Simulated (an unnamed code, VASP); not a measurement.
## Tl: VASP beside the unnamed code

Contents of INCAR:

```
SYSTEM = Tl
ALGO = Fast
EDIFF = 1E-6
ENCUT = 520
GGA = PS
ISIF = 2
ISMEAR = 0
LASPH = .True.
LCHARG = .False.
LREAL = .False.
LWAVE = .False.
NBANDS = 12
NELM = 100
PREC = Accurate
SIGMA = 0.15
```

File KPOINTS:

```
k-points
0
Gamma
  18 18 18
  0 0 0
```

POSCAR

```
Tl
1.0
   -2.0865750000      2.0865750000      1.9410000000
    2.0865750000     -2.0865750000      1.9410000000
    2.0865750000      2.0865750000     -1.9410000000
Tl
1
Direct
    0.0000000000      0.0000000000      0.0000000000
```

Input for the unnamed code:

```yaml
crystal:
  lattice:
    - [-2.086575, 2.086575, 1.941]
    - [2.086575, -2.086575, 1.941]
    - [2.086575, 2.086575, -1.941]
  atoms:
    - { symbol: Tl, position: [0.0, 0.0, 0.0] }
basis:
  ecutwfc: 420
kpoints:
  mp_grid: { grid: [18, 18, 18] }
hamiltonian:
  xc: pbesol
scf:
  occupations: { method: gaussian, width: 0.15 }
output:
  forces: true
  stress: true
  eigenvalues: true
```

Change from the starting cell: strain +0.0750 x Voigt [1, 1, 0, 0, 0, 0], atoms carried along.

Alike in both runs: task single point; functional PBEsol; k mesh 18 × 18 × 18; occupations gaussian, width 0.15 eV; no spin polarisation.

```csv
,VASP,unnamed code
version,VASP 6.6.1,unnamed code
potentials or method,"VASP PAW PBE potentials, release 64 (Tl_d)","scalar-relativistic, plane waves, PAW"
plane-wave cutoff (eV),520,420
valence electrons in the cell,13,13
```

```tsv
	VASP	unnamed code	unnamed code less VASP
gap on the k mesh at the Fermi level (eV)	none	none	-
pressure (GPa)	-3.9	-3.9	+0.03
traceless stress, the component that is largest in VASP (GPa)	0.25	0.25	0.000
```

VASP's potentials were made for PBE, not for PBEsol. A gap of «none» marks a metal or a gap that the smearing closes. The functional is the same, so the differences come from potentials, cutoffs and numerics.

Spin-orbit coupling is off throughout.

Run times:

- unnamed code: 8.3 s of wall time on 1 thread of an Arm Neoverse V1, started by `dft run input.yaml --threads 1 --pin off --max-ram 2560MiB --backend cpu --events-out ev --progress --plain --runs-dir out`.

Each time is that of a single run on a shared host, so it is rough. A time includes anything else that the run computed. The unnamed code was a development build. These times show the scale of the cost.
